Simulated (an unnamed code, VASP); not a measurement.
## Two plane-wave programs on SiBr5

```
Si Br
1.0
     0.00000    5.30448    5.30448
     5.30448    0.00000    5.30448
     5.30448    5.30448    0.00000
Si Br
1 5
Direct
  0.75000 0.75000 0.75000
  0.25000 0.25000 0.25000
  0.86989 0.86989 0.86989
  0.86989 0.86989 0.39032
  0.86989 0.39032 0.86989
  0.39032 0.86989 0.86989
```

Alike in both runs: functional PBE; k mesh 4 × 4 × 4; occupations gaussian, width 0.1 eV; no spin polarisation.

The unnamed code relaxed the structure, and its values are those at the end. VASP's run is a single point on that final structure, the one shown.

|  | VASP | unnamed code |
| --- | --- | --- |
| version | VASP 6.6.1 | unnamed code |
| potentials or method | VASP PAW PBE potentials, release 64 (Si, Br) | scalar-relativistic, plane waves, PAW |
| plane-wave cutoff (eV) | 520 | 420 |
| valence electrons in the cell | 39 | 39 |

```tsv
	VASP	unnamed code	unnamed code less VASP
pressure (GPa)	0.3	0.3	0.00
rms of the force components (eV/Å)	0.027	0.027	-0.0002
```

Run times:

|  | unnamed code | VASP |
| --- | --- | --- |
| wall time | 65 s | not given |
| run on | 1 thread | 1 core |
| processor | Intel Xeon at 2.5 GHz (Skylake/Cascade Lake) | virtual AMD Turin |
| launch command | `dft run input.yaml --threads 1 --pin off --max-ram 2560MiB --backend cpu --events-out ev --progress --plain --runs-dir out` | `mpirun -np 1 vasp_std > vasp.out` |

Each run was timed once on a host shared with other jobs, which can slow it. The unnamed code's time covers its whole relaxation, of 6 steps. The unnamed code was a development build.
